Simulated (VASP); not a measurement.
# GaSb: single point with PBE

GaSb:

```
Ga Sb
1.0
     0.00000    3.05900    2.90605
     3.05900    0.00000    2.90605
     3.05900    3.05900    0.00000
Ga Sb
1 1
Direct
  0.00000 0.00000 0.00000
  0.75000 0.75000 0.75000
```

This cell differs from its parent crystal: strain +0.000 along x and y, -0.050 along z.

```
Program                : VASP 6.6.1
Task                   : single point
Functional             : PBE
Potentials or basis    : VASP PAW PBE potentials, release 64 (Ga_d, Sb)
Cutoff                 : 520 eV
k mesh                 : 14 × 14 × 14
Occupations            : gaussian, width 0.15 eV
Spin                   : no spin polarisation
Dipole correction      : no
Further INCAR settings : ALGO = Normal; EDIFF = 1e-06; NBANDS = 16
```

```json
{
 "Pressure": "5.6 GPa",
 "Band gap on the k mesh": "0.20 eV"
}
```

Stress tensor (GPa, compression positive):
```
4.93 0.00 0.00
0.00 4.93 0.00
0.00 0.00 6.89
```

Levels at points of the mesh, in eV from the valence-band top:
| k point | band 7 | band 8 | band 9 | band 10 | band 11 | band 12 |
| --- | --- | --- | --- | --- | --- | --- |
| (0.00, 0.00, 0.00) | -0.29 | -0.29 | 0.00 | 0.20 | 2.48 | 2.63 |
| (0.50, 0.00, 0.00) | -6.82 | -1.62 | -1.23 | 0.28 | 3.40 | 3.75 |
| (0.50, 0.50, 0.00) | -7.07 | -3.16 | -3.16 | 0.39 | 0.75 | 8.84 |
| (0.50, 0.00, 0.50) | -7.32 | -2.85 | -2.81 | 0.79 | 1.08 | 8.66 |

Wall time 97 s on 1 thread of Intel(R) Xeon(R) 6975P-C (Granite Rapids), on a shared host, peak memory 0.34 GiB.

Caveat: the cell differs from its parent crystal (strain +0.000 along x and y, -0.050 along z); the cell stands under pressure; semilocal functionals underestimate gaps, and a narrow one can read as zero; spin-orbit coupling is left out, which moves the levels of the heavy elements. A k mesh can miss the band edges.
